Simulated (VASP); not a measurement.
Si: single point with PBE

Crystal: Si.

```
Si
1.0
    -2.40886    2.40886    1.32331
     2.40886   -2.40886    1.32331
     2.40886    2.40886   -1.32331
Si
2
Direct
  0.62500 0.87500 0.75000
  0.37500 0.12500 0.25000
```

```
Program                 : VASP 6.6.1
Task                    : single point
Functional              : PBE
Potentials or basis     : VASP PAW PBE potentials, release 64 (Si)
Cutoff                  : 520 eV
k mesh                  : 18 × 18 × 18
Occupations             : fermi-dirac, width 0.1 eV
Spin                    : no spin polarisation
Dipole correction       : no
k mesh for the DOS      : 27 × 27 × 27
Occupations for the DOS : tetrahedron
Further INCAR settings  : ALGO = Normal; EDIFF = 1e-06; NBANDS = 11
```

- Valence electrons inside the program's atomic spheres: Si 1.60

Levels at points of the mesh, in eV from the Fermi level:
| k point | band 2 | band 3 | band 4 | band 5 | band 6 | band 7 |
| --- | --- | --- | --- | --- | --- | --- |
| (0.00, 0.00, 0.00) | -2.49 | -2.49 | -2.13 | 1.60 | 7.56 | 8.78 |

It took 3.6 min on 1 thread of Intel(R) Xeon(R) 6975P-C (Granite Rapids), with other jobs on the host, peak memory 0.55 GiB.
